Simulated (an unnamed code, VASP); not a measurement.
**One calculation of GaN, two programs**

INCAR

```
SYSTEM = GaN
PREC = Accurate
ENCUT = 520
EDIFF = 1E-6
ISMEAR = 0
SIGMA = 0.04
LREAL = .FALSE.
LASPH = .TRUE.
NELM = 120
ALGO = Normal
ISIF = 2
LWAVE = .FALSE.
LCHARG = .TRUE.
LDIPOL = .TRUE.
IDIPOL = 3
DIPOL = 0.5 0.5 0.643
GGA = PS
IVDW = 13
LELF = .TRUE.
LVHAR = .TRUE.
LVACPOTAV = .TRUE.
NBANDS = 16
GGA_COMPAT = .FALSE.
NELMDL = -8
```

Contents of KPOINTS:

```
Automatic mesh
0
G
  12 12 1
  0 0 0
```

File POSCAR:

```
GaN
1.0
    3.1541831187      0.0000000000      0.0000000000
   -1.5770915594      2.7316027090      0.0000000000
    0.0000000000      0.0000000000     21.3400000000
Ga N
1 1
Direct
    0.0000000000      0.0000000000      0.6422540059
    0.3333333333      0.6666666667      0.6436913388
```

Input for the unnamed code:

```yaml
crystal:
  lattice:
    - [3.1541831187, 0.0, 0.0]
    - [-1.5770915594, 2.731602709, 0.0]
    - [0.0, 0.0, 21.34]
  atoms:
    - { symbol: Ga, position: [0.0, 0.0, 0.6422540059] }
    - { symbol: "N", position: [0.3333333333, 0.6666666667, 0.6436913388] }
basis:
  ecutwfc: 420
kpoints:
  mp_grid: { grid: [12, 12, 1] }
hamiltonian:
  xc: pbesol
  dispersion: d4
  pseudopotentials: { kind: paw, paw: { folder: soft_1 } }
scf:
  occupations: { method: gaussian, width: 0.04 }
  n_extra_bands: 6
  max_iter: 160
output:
  forces: true
  eigenvalues: true
efield:
  axis: 3
  dipole_correction: true
```

Alike in both runs: task single point; functional PBEsol; dispersion D4; k mesh 12 × 12 × 1; occupations gaussian, width 0.04 eV; no spin polarisation.

```csv
,VASP,unnamed code
version,VASP 6.6.1,unnamed code
potentials or method,"VASP PAW PBE potentials, release 64 (Ga_d, N), cutoff 520 eV","scalar-relativistic, plane waves, PAW"
valence electrons in the cell,18,18
```

The unnamed code gave:

* gap on the k mesh at the Fermi level (eV): 2.48
* least direct gap on the mesh (eV): 2.65
* rms of the force components (eV/Å): 0.063

Estimate VASP's values.

gap on the k mesh at the Fermi level (eV): 2.49; least direct gap on the mesh (eV): 2.67; rms of the force components (eV/Å): 0.065.

VASP's potentials were made for PBE, not for PBEsol, and the unnamed code warns of the same on its side. Atom by atom the forces differ by 0.002 eV/Å (rms over components).

Time and hardware:

- unnamed code: 1.2 s of wall time on 2 threads of an AMD EPYC 9R45 (Zen 5), started by `dft run input.yaml --threads 2 --pin off --max-ram 5120MiB --backend cpu --events-out ev --progress --plain --runs-dir out`.

Each time is that of a single run on a host shared with other jobs, which can slow it. A time includes anything else that the run computed. The unnamed code was a development build.
